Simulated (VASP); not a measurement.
# Y (I4/mmm) in VASP: a series of runs

Runs on Y. Level: PBEsol. Tasks: single point, relaxation of cell and atoms.

Program: VASP 6.6.1. These are calculated values, not measurements. Logs are shortened: lines on timing, memory, paths and dates and some standing lists are left out, and cuts for length are marked.

## 1. The cell of the first run

Symmetry: I4/mmm, No. 139, tetragonal system. Conventional cell: a = 3.581 Å, b = 3.581 Å, c = 5.448 Å, α = 90.00°, β = 90.00°, γ = 90.00°. Y (site symmetry 4/mmm) has 12 Y at 3.58 to 3.72 Å within 4.7 Å.

## 2. Single point, PBEsol

Input file INCAR:

```
SYSTEM = Y
PREC     = Accurate       ! precision mode
ENCUT    = 500            ! plane-wave cutoff, eV
EDIFF    = 1E-6           ! SCF threshold, eV
ISMEAR   = 0              ! smearing method
SIGMA    = 0.1            ! smearing width, eV
LREAL    = .FALSE.        ! projectors in reciprocal space
LASPH    = .TRUE.         ! aspherical terms in the spheres
NELM     = 120            ! most SCF steps
ALGO     = Normal         ! electronic algorithm
ISIF     = 2              ! what is computed and relaxed
LWAVE    = .FALSE.        ! write WAVECAR
LCHARG   = .FALSE.        ! write CHGCAR
GGA      = PS             ! functional
NBANDS   = 12             ! bands
GGA_COMPAT= .FALSE.
```

Input file KPOINTS:

```
Automatic mesh
0
G
  8 8 8
  0 0 0
```

Input file POSCAR:

```
Y
1.0
   -1.7904574785      1.7904574785      2.7239198591
    1.7904574785     -1.7904574785      2.7239198591
    1.7904574785      1.7904574785     -2.7239198591
Y
1
Direct
    0.0000000000      0.0000000000      0.0000000000
```

Potentials or basis: VASP PAW PBE potentials, release 64 (Y_sv).

On the command line:

```sh
$ cat potpaw_PBE.64/Y_sv/POTCAR > POTCAR
$ mpirun -np 1 vasp_std > vasp.out
```

OUTCAR:

```text
SYSTEM = Y
   PREC = Accurate
   ENCUT = 500
   EDIFF = 1E-6
   ISMEAR = 0
   LREAL = .FALSE.
   LASPH = .TRUE.
   NELM = 120
   ISIF = 2
   GGA = PS

 ion  position               nearest neighbor table
   1  0.000  0.000  0.000-

  LATTYP: Found a body centered tetragonal cell.
 ALAT       =     3.5809149570
 C/A-ratio  =     1.5213541186

  Lattice vectors:

 A1 = (  -1.7904574785,   1.7904574785,   2.7239198591)
 A2 = (   1.7904574785,  -1.7904574785,   2.7239198591)
 A3 = (   1.7904574785,   1.7904574785,  -2.7239198591)

Analysis of symmetry for initial positions (statically):
=====================================================================
 Subroutine PRICEL returns:
 Original cell was already a primitive cell.

 Routine SETGRP: Setting up the symmetry group for a
 body centered tetragonal supercell.

 Subroutine GETGRP returns: Found 16 space group operations
 (whereof 16 operations were pure point group operations)
 out of a pool of 16 trial point group operations.

The static configuration has the point symmetry D_4h.

Analysis of symmetry for dynamics (positions and initial velocities):
=====================================================================
 Subroutine PRICEL returns:
 Original cell was already a primitive cell.

 Routine SETGRP: Setting up the symmetry group for a
 body centered tetragonal supercell.

 Subroutine GETGRP returns: Found 16 space group operations
 (whereof 16 operations were pure point group operations)
 out of a pool of 16 trial point group operations.

The dynamic configuration has the point symmetry D_4h.

 Subroutine INISYM returns: Found 16 space group operations
 (whereof 16 operations are pure point group operations),
 and found     1 'primitive' translations

----------------------------------------------------------------------------------------

                                     Primitive cell

  volume of cell :      34.9287

  direct lattice vectors                    reciprocal lattice vectors
    -1.790457479  1.790457479  2.723919859     0.000000000  0.279258238  0.183558998
     1.790457479 -1.790457479  2.723919859     0.279258238  0.000000000  0.183558998
     1.790457479  1.790457479 -2.723919859     0.279258238  0.279258238  0.000000000

  length of vectors
     3.719034198  3.719034198  3.719034198     0.334184184  0.334184184  0.394930787

  position of ions in fractional coordinates (direct lattice)
     0.000000000  0.000000000  0.000000000

  ion indices of the primitive-cell ions
   primitive index   ion index
                 1           1

----------------------------------------------------------------------------------------

 KPOINTS: Automatic mesh

Automatic generation of k-mesh.
 Grid dimensions read from file:
 generate k-points for:    8    8    8

 Generating k-lattice:

  Cartesian coordinates                     Fractional coordinates (reciprocal lattice)
     0.000000000  0.034907280  0.022944875     0.125000000  0.000000000  0.000000000
     0.034907280  0.000000000  0.022944875     0.000000000  0.125000000  0.000000000
     0.034907280  0.034907280  0.000000000     0.000000000  0.000000000  0.125000000

  Length of vectors
     0.041773023  0.041773023  0.049366348

  Shift w.r.t. Gamma in fractional coordinates (k-lattice)
     0.000000000  0.000000000  0.000000000

 Subroutine IBZKPT returns following result:
 ===========================================

 Found     59 irreducible k-points:

 Following reciprocal coordinates:
            Coordinates               Weight
  0.000000  0.000000  0.000000      1.000000
  0.125000  0.000000  0.000000      8.000000
  0.250000  0.000000  0.000000      8.000000
  0.375000  0.000000 -0.000000      8.000000
  0.500000  0.000000  0.000000      4.000000
  0.125000  0.125000  0.000000      8.000000
[... 16 lines left out ...]
  0.250000  0.125000  0.125000     16.000000
  0.375000  0.125000  0.125000      8.000000
 [... further k-points ...]
   k-points           NKPTS =     59   k-points in BZ     NKDIM =     59   number of bands    NBANDS=     12
   number of dos      NEDOS =    301   number of ions     NIONS =      1
   total plane-waves  NPLWV =  21952
   dimension x,y,z NGX =    28 NGY =   28 NGZ =   28
   dimension x,y,z NGXF=    56 NGYF=   56 NGZF=   56
   ions per type =               1
   NGX,Y,Z   is equivalent  to a cutoff of  12.52, 12.52, 12.52 a.u.
   NGXF,Y,Z  is equivalent  to a cutoff of  25.03, 25.03, 25.03 a.u.
 SYSTEM =  Y
   PREC   = accura    normal or accurate (medium, high low for compatibility)
   ISTART =      0    job   : 0-new  1-cont  2-samecut
   ICHARG =      2    charge: 1-file 2-atom 10-const
   ISPIN  =      1    spin polarized calculation?
   LNONCOLLINEAR =      F non collinear calculations
   LSORBIT =      F    spin-orbit coupling
   LASPH  =      T    aspherical Exc in radial PAW
   ENCUT  =  500.0 eV  36.75 Ry    6.06 a.u.   6.78  6.78  6.78*2*pi/ulx,y,z
   NELM   =    120;   NELMIN=  2; NELMDL= -5     # of ELM steps
   EDIFF  = 0.1E-05   stopping-criterion for ELM
   LREAL  =      F    real-space projection
   EDIFFG = 0.1E-04   stopping-criterion for IOM
   NSW    =      0    number of steps for IOM
   IBRION =     -1    ionic relax: 0-MD 1-quasi-New 2-CG
   NFREE  =      0    steps in history (QN), initial steepest desc. (CG)
   ISIF   =      2    stress and relaxation
   ISYM   =      2    0-nonsym 1-usesym 2-fastsym
   POTIM  = 0.5000    time-step for ionic-motion
   TEBEG  =    0.0;   TEEND  =   0.0 temperature during run
   PSTRESS=    0.0 pullay stress
   NELECT =      11.0000    total number of electrons
   NUPDOWN=      -1.0000    fix difference up-down
   EMIN   =  10.00;   EMAX   =-10.00  energy-range for DOS
   EFERMI =   0.00;   METHOD = LEGACY
   ISMEAR =     0;   SIGMA  =   0.10  broadening in eV -4-tet -1-fermi 0-gaus
   EFERMI_NEDOS =   21; number of points for ismear=-14 and -15
   IALGO  =     38    algorithm
   IMIX   =      4    mixing-type and parameters
     AMIX     =   0.40;   BMIX     =  1.00
     AMIX_MAG =   1.60;   BMIX_MAG =  1.00
  volume/ion in A,a.u.               =      34.93       235.71
  Fermi-wavevector in a.u.,A,eV,Ry     =   1.113811  2.104798 16.879055  1.240576
  Thomas-Fermi vector in A             =   2.250400
   LORBIT       =      0    0 simple, 1 ext, 2 COOP (PROOUT), +10 PAW based schemes
   GGA     = PS    functional components
   LHFCALC =     F    Hartree Fock is set to
   AEXX    =    0.0000 exact exchange contribution
   IVDW    =     0    specifies the selected vdW correction
   LEPSILON=     F    determine dielectric tensor
   LRPA    =     F    only Hartree local field effects (RPA)
 non-spin polarized calculation
 Gauss-broadening in eV      SIGMA  =   0.10
  energy-cutoff  :      500.00
  volume of cell :       34.93
 maximum number of plane-waves:       906
   NGX = 13   NGY = 13   NGZ = 13

 number of electron      11.0000000 magnetization

 Free energy of the ion-electron system (eV)
  ---------------------------------------------------
  ext. energy  EPLUGINS =         0.00000000
  ---------------------------------------------------
  free energy    TOTEN  =        -6.73145803 eV

  energy without entropy =       -6.72311225  energy(sigma->0) =       -6.72728514

 E-fermi :   2.6250     XC(G=0):  -9.2939

 val. band max:        2.6038076642   @ k =  -0.2500   0.3750   0.1250
 cond. band min:       2.6359910808   @ k =   0.5000   0.5000   0.2500
 fundamental gap:      0.0321834166
 Fermi energy:         2.6250091308

 k-point     1 :       0.0000    0.0000    0.0000
  band No.  band energies     occupation
      1     -40.1304      2.00000
      2     -19.8931      2.00000
      3     -19.8858      2.00000
      4     -19.8858      2.00000
      5      -2.0030      2.00000
      6       3.9816      0.00000
      7       4.5605      0.00000
      8       4.5605      0.00000
      9       5.7352      0.00000
     10       6.5673      0.00000
     11      11.4898      0.00000
     12      13.7038      0.00000

 k-point     2 :       0.1250    0.0000    0.0000
  band No.  band energies     occupation
      1     -40.1233      2.00000
      2     -19.9573      2.00000
      3     -19.9031      2.00000
      4     -19.8913      2.00000
      5      -1.6466      2.00000
      6       3.9011      0.00000
      7       4.3970      0.00000
      8       4.7210      0.00000
      9       5.6673      0.00000
     10       6.3614      0.00000
     11      12.2153      0.00000
     12      13.2052      0.00000

 k-point     3 :       0.2500    0.0000    0.0000
  band No.  band energies     occupation
      1     -40.1062      2.00000
      2     -20.1208      2.00000
      3     -19.9319      2.00000
      4     -19.9045      2.00000
      5      -0.7098      2.00000
      6       3.3484      0.00000
      7       4.2889      0.00000
      8       4.8788      0.00000
      9       6.0319      0.00000
     10       6.2986      0.00000
     11      11.4890      0.00000
     12      13.4276      0.00000

 k-point     4 :       0.3750    0.0000   -0.0000
  band No.  band energies     occupation
      1     -40.0889      2.00000
      2     -20.2792      2.00000
      3     -19.9604      2.00000
      4     -19.9177      2.00000
      5       0.3321      2.00000
      6       3.0331      0.00000
      7       4.0282      0.00000
      8       4.6526      0.00000
      9       6.9281      0.00000
     10       7.0222      0.00000
     11      10.3206      0.00000
     12      11.9394      0.00000

 k-point     5 :       0.5000    0.0000    0.0000
  band No.  band energies     occupation
      1     -40.0817      2.00000
      2     -20.3433      2.00000
      3     -19.9721      2.00000
      4     -19.9231      2.00000
      5       0.7480      2.00000
      6       3.1092      0.00000
      7       3.8968      0.00000
      8       4.5160      0.00000
      9       7.3613      0.00000
     10       7.6426      0.00000
     11       9.7472      0.00000
     12      11.1066      0.00000
[... 228 lines left out ...]
      1     -40.0603      2.00000
      2     -20.3190      2.00000
      3     -20.1077      2.00000
      4     -20.0319      2.00000
      5       1.0908      2.00000
      6       1.8759      2.00000
      7       4.7424      0.00000
      8       7.4128      0.00000
      9       7.5691      0.00000
     10       8.1889      0.00000
     11       9.5404      0.00000
     12       9.9391      0.00000

 k-point    22 :       0.1250    0.1250    0.1250
  band No.  band energies     occupation
      1     -40.0914      2.00000
      2     -20.1499      2.00000
      3     -20.0233      2.00000
      4     -19.9506      2.00000
      5       0.0963      2.00000
      6       2.9967      0.00000
      7       4.0922      0.00000
      8       5.1837      0.00000
      9       5.3484      0.00000
     10       7.1505      0.00000
     11      12.2239      0.00000
     12      14.0154      0.00000

 k-point    23 :       0.2500    0.1250    0.1250
  band No.  band energies     occupation
      1     -40.0770      2.00000
      2     -20.2436      2.00000
      3     -20.0647      2.00000
      4     -19.9786      2.00000
      5       1.1116      2.00000
      6       2.7185      0.18606
      7       3.5356      0.00000
      8       4.9462      0.00000
      9       6.4831      0.00000
     10       7.8601      0.00000
     11      10.4812      0.00000
     12      12.9541      0.00000

 k-point    24 :       0.3750    0.1250    0.1250
  band No.  band energies     occupation
      1     -40.0710      2.00000
      2     -20.2874      2.00000
      3     -20.0711      2.00000
      4     -19.9952      2.00000
      5       1.6575      2.00000
      6       2.4051      1.99813
      7       3.6242      0.00000
      8       4.8162      0.00000
      9       7.1009      0.00000
     10       8.2213      0.00000
     11       9.3353      0.00000
     12      13.3313      0.00000

 [... further k-points ...]

------------------------ aborting loop because EDIFF is reached ----------------------------------------

  FORCE on cell =-STRESS in cart. coord.  units (eV):
  Direction    XX          YY          ZZ          XY          YZ          ZX
  --------------------------------------------------------------------------------------
  -------------------------------------------------------------------------------------
  Total       -0.7921286     -0.7921286     -1.3203274      0.0000000      0.0000000     -0.0000000
  in kB      -36.3348961    -36.3348961    -60.5633505      0.0000000      0.0000000     -0.0000000
  external PRESSURE =     -44.4110476 kB  Pullay stress =       0.0000000 kB

 VOLUME and BASIS-vectors are now :
 -----------------------------------------------------------------------------
  energy-cutoff  :      500.00
  volume of cell :       34.93
      direct lattice vectors                 reciprocal lattice vectors
    -1.790457479  1.790457479  2.723919859     0.000000000  0.279258238  0.183558998
     1.790457479 -1.790457479  2.723919859     0.279258238  0.000000000  0.183558998
     1.790457479  1.790457479 -2.723919859     0.279258238  0.279258238  0.000000000

 POSITION                                       TOTAL-FORCE (eV/Angst)
 -----------------------------------------------------------------------------------
      0.00000      0.00000      0.00000         0.000000     -0.000000      0.000000
 -----------------------------------------------------------------------------------
    total drift:                               -0.000000     -0.000000     -0.000000

  FREE ENERGIE OF THE ION-ELECTRON SYSTEM (eV)
  ---------------------------------------------------
  free  energy   TOTEN  =        -6.7314580266 eV

  energy  without entropy=       -6.7231122481  energy(sigma->0) =       -6.72728514
```

Run time: 22 s. Hardware: 1 thread of Intel Xeon (Emerald Rapids), shared host; peak memory 0.18 GiB.

What came out:

```yaml
Free_energy: -6.7315 eV
Pressure: -4.4 GPa
Band_gap_on_the_k_mesh: zero (an odd number of electrons rules out a gap without spin polarisation)
```

Levels at points of the mesh, in eV from the Fermi level:
| k point | band 1 | band 2 | band 3 | band 4 | band 5 | band 6 | band 7 | band 8 | band 9 | band 10 |
| --- | --- | --- | --- | --- | --- | --- | --- | --- | --- | --- |
| (0.00, 0.00, 0.00) | -42.76 | -22.52 | -22.51 | -22.51 | -4.63 | 1.36 | 1.94 | 1.94 | 3.11 | 3.94 |
| (0.50, 0.00, 0.00) | -42.71 | -22.97 | -22.60 | -22.55 | -1.88 | 0.48 | 1.27 | 1.89 | 4.74 | 5.02 |
| (0.50, 0.50, 0.00) | -42.69 | -22.94 | -22.73 | -22.66 | -1.53 | -0.75 | 2.12 | 4.79 | 4.94 | 5.56 |
| (0.50, 0.50, 0.50) | -42.70 | -22.92 | -22.64 | -22.64 | -1.67 | -0.64 | 1.30 | 4.95 | 5.24 | 5.24 |

Caveat: the cell stands under tension; the PAW data sets were made with another functional, which shifts forces and pressure a little.

## 3. Relaxation of cell and atoms, PBEsol

Input file INCAR:

```
SYSTEM = Y
PREC     = Accurate       ! precision mode
ENCUT    = 500            ! plane-wave cutoff, eV
EDIFF    = 1E-7           ! SCF threshold, eV
ISMEAR   = 0              ! smearing method
SIGMA    = 0.1            ! smearing width, eV
LREAL    = .FALSE.        ! projectors in reciprocal space
LASPH    = .TRUE.         ! aspherical terms in the spheres
NELM     = 120            ! most SCF steps
ALGO     = Normal         ! electronic algorithm
ISIF     = 3              ! what is computed and relaxed
LWAVE    = .FALSE.        ! write WAVECAR
LCHARG   = .FALSE.        ! write CHGCAR
GGA      = PS             ! functional
IBRION   = 2              ! ionic algorithm
NSW      = 90             ! ionic steps
EDIFFG   = -0.04          ! ionic threshold
GGA_COMPAT= .FALSE.      
NELMIN   = 4
```

Input file KPOINTS:

```
regular mesh
0
G
  6 6 6
  0 0 0
```

POSCAR is that of step 2.

Potentials or basis: VASP PAW PBE potentials, release 64 (Y_sv).

On the command line:

```sh
$ cat potpaw_PBE.64/Y_sv/POTCAR > POTCAR
$ mpirun -np 1 vasp_std > vasp.out
```

It took 65 s on 1 thread of Intel Xeon 8481C, shared host; peak memory 0.18 GiB.

The run converged. Its results:

* Free energy: -6.8129 eV
* Relaxed volume: 30.63 Å³/atom
* Relaxed cell: a = 3.514 Å, b = 3.514 Å, c = 3.514 Å, α = 120.13°, β = 120.13°, γ = 89.78°
* Space group after relaxing (to 0.1 Å): Fm-3m (No. 225)
* Energy gained by relaxing: 72.8 meV/atom
* Ionic steps: 5
* Pressure after relaxing: 0.0 GPa
* Band gap on the k mesh: zero (an odd number of electrons rules out a gap without spin polarisation)

Stress tensor (GPa, compression positive):
```
 0.07  0.00  0.00
 0.00  0.07  0.00
 0.00  0.00 -0.05
```

The path:
```tsv
step	energy change (eV)	largest force (eV/Å)	pressure (GPa)	volume (Å³)
1	0.0000	0.0000	-4.25	34.93
2	-0.0670	0.0000	0.35	30.45
3	-0.0670	0.0000	0.22	30.55
4	-0.0706	0.0000	0.12	30.58
5	-0.0728	0.0000	0.03	30.63
```

Final structure:
```cif
data_structure
_symmetry_space_group_name_H-M 'P 1'
_symmetry_Int_Tables_number 1
_cell_length_a 3.5142
_cell_length_b 3.5142
_cell_length_c 3.5142
_cell_angle_alpha 120.126
_cell_angle_beta 120.126
_cell_angle_gamma 89.781
_cell_volume 30.63
loop_
_atom_site_label
_atom_site_type_symbol
_atom_site_fract_x
_atom_site_fract_y
_atom_site_fract_z
_atom_site_occupancy
Y1 Y 0.00000 0.00000 0.00000 1
```

Levels at points of the mesh, in eV from the Fermi level:
```csv
k point,band 2,band 3,band 4,band 5,band 6,band 7,band 8,band 9
"(0.00, 0.00, 0.00)",-22.13,-22.13,-22.13,-4.90,1.79,1.82,1.82,3.95
"(0.50, 0.00, 0.00)",-22.84,-22.23,-22.22,-2.10,0.78,1.61,1.64,5.55
"(0.50, 0.50, 0.00)",-22.79,-22.39,-22.38,-1.93,-1.02,2.35,5.57,6.01
"(0.50, 0.50, 0.50)",-22.79,-22.38,-22.38,-1.94,-1.02,2.30,5.58,6.03
```

Caveat: the PAW data sets were made with another functional, which shifts forces and pressure a little.

The gap in the log of VASP goes by the Fermi energy; the results here count the filled bands.